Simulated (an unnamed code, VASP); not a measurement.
This is a calculation of CsBr for the unnamed code.

File input.yaml:

```yaml
crystal:
  lattice:
    - [4.4104598805, 0.0, 0.0]
    - [0.0, 4.4104598805, 0.0]
    - [0.0, 0.0, 4.4104598805]
  atoms:
    - { symbol: Cs, position: [0.0, 0.0, 0.0] }
    - { symbol: Br, position: [0.5, 0.5, 0.5] }
hamiltonian:
  xc: r2scan
  pseudopotentials: { kind: paw }
kpoints:
  mp_grid: { grid: [6, 6, 6] }
scf:
  occupations: { method: fermi_dirac, width: 0.05 }
output:
  forces: true
  stress: true
  eigenvalues: true
```

Potentials or basis: unnamed-code PAW.

Command:

```console
$ dft run input.yaml --threads 1 --pin off --max-ram 3584MiB --backend cpu --events-out ev --progress --plain --runs-dir out
```

Question: Translate it to VASP 6.6.1. Potentials there: VASP PAW PBE potentials, release 64 (Cs_sv, Br).

Answer: As run (the cutoff follows the program's own potentials):

File POSCAR:

```
CsBr
1.0
    4.4104598805      0.0000000000      0.0000000000
    0.0000000000      4.4104598805      0.0000000000
    0.0000000000      0.0000000000      4.4104598805
Cs Br
1 1
Direct
    0.0000000000      0.0000000000      0.0000000000
    0.5000000000      0.5000000000      0.5000000000
```

Contents of INCAR.step1:

```
  ALGO = Normal
  EDIFF = 1E-5
  ENCUT = 550
  GGA = PE
  GGA_COMPAT = F
  ISMEAR = -1
  LASPH = T
  LCHARG = F
  LREAL = F
  LWAVE = T
  NBANDS = 15
  NELM = 120
  PREC = Accurate
  SIGMA = 0.05
```

The input INCAR.step2:

```
  ALGO = Normal
  EDIFF = 1E-6
  ENCUT = 550
  GGA_COMPAT = F
  ISIF = 2
  ISMEAR = -1
  ISTART = 1
  LASPH = T
  LCHARG = T
  LELF = T
  LMIXTAU = T
  LREAL = F
  LVHAR = T
  LWAVE = F
  METAGGA = R2SCAN
  NBANDS = 15
  NELM = 120
  PREC = Accurate
  SIGMA = 0.05
```

File KPOINTS:

```
k-points
0
Gamma
  6 6 6
```

Potentials or basis: VASP PAW PBE potentials, release 64 (Cs_sv, Br).

Command:

```sh
$ cat potpaw_PBE.64/Cs_sv/POTCAR potpaw_PBE.64/Br/POTCAR > POTCAR
$ cp INCAR.step1 INCAR
$ mpirun -np 1 vasp_std > vasp.out
$ cp INCAR.step2 INCAR
$ mpirun -np 1 vasp_std > vasp.out
```

Both were run:

|  | VASP | unnamed code | unnamed code less VASP |
| --- | --- | --- | --- |
| gap on the k mesh at the Fermi level (eV) | 4.92 | 4.94 | +0.014 |
| least direct gap on the mesh (eV) | 4.95 | 4.96 | +0.012 |
| pressure (GPa) | -0.8 | -0.8 | -0.03 |

VASP's potentials were made for PBE, not for r2SCAN. With one functional, cell and mesh, what is left measures potentials, basis and numerics.

Neither program's run includes spin-orbit coupling.

Cost of the runs:

- unnamed code: 4 s of wall time on 1 thread of an Intel Xeon at 2.3 GHz, started by `dft run input.yaml --threads 1 --pin off --max-ram 3584MiB --backend cpu --events-out ev --progress --plain --runs-dir out`.

Each time is that of a single run on a shared host, so it is rough. A time includes anything else that the run computed. The unnamed code was a development build. These times show the scale of the cost.
